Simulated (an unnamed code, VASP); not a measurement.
# Mg5ZnO6 in VASP and in the unnamed code

```
Mg Zn O
1.0
     3.31120    0.00000    0.00000
     0.00000    3.31120    0.00000
     0.00000    0.00000   14.04825
Mg Zn O
5 1 6
Cartesian
  0.0000 0.0000 9.3655
  1.6556 1.6556 7.0241
  0.0000 0.0000 4.6827
  1.6556 1.6556 2.3414
  1.6556 1.6556 11.7069
  0.0000 0.0000 0.0000
  0.0000 0.0000 7.0241
  1.6556 1.6556 4.6827
  0.0000 0.0000 2.3414
  1.6556 1.6556 0.0000
  0.0000 0.0000 11.7069
  1.6556 1.6556 9.3655
```

Alike in both runs: task single point; functional PBE; k mesh 6 × 6 × 2; occupations gaussian, width 0.1 eV; no spin polarisation.

```csv
,VASP,unnamed code
version,VASP 6.6.1,unnamed code
potentials or method,"VASP PAW PBE potentials, release 64 (Mg, Zn, O)","scalar-relativistic, plane waves, PAW"
plane-wave cutoff (eV),520,420
valence electrons in the cell,58,98
```

The unnamed code gave:

```
gap on the k mesh at the Fermi level (eV) : 1.26
least direct gap on the mesh (eV)         : 1.70
pressure (GPa)                            : -23.7
rms of the force components (eV/Å)        : 0.075
```

Task: What did VASP give for the same quantities?

Result: gap on the k mesh at the Fermi level (eV): 1.24; least direct gap on the mesh (eV): 1.69; pressure (GPa): -24.1; rms of the force components (eV/Å): 0.078.

Atom by atom the forces differ by 0.006 eV/Å (rms over components). VASP's potentials hold 58 valence electrons a cell and the unnamed code's 98, so a difference there can come from the potentials and not from the codes.

Time and hardware:

- unnamed code: 20 s of wall time on 1 thread of an Intel Xeon at 2.5 GHz (Skylake/Cascade Lake), started by `dft run input.yaml --threads 1 --pin off --max-ram 2560MiB --backend cpu --events-out ev --progress --plain --runs-dir out`.

Each time is that of a single run on a host shared with other jobs, which can slow it. A time includes anything else that the run computed. The unnamed code was a development build.
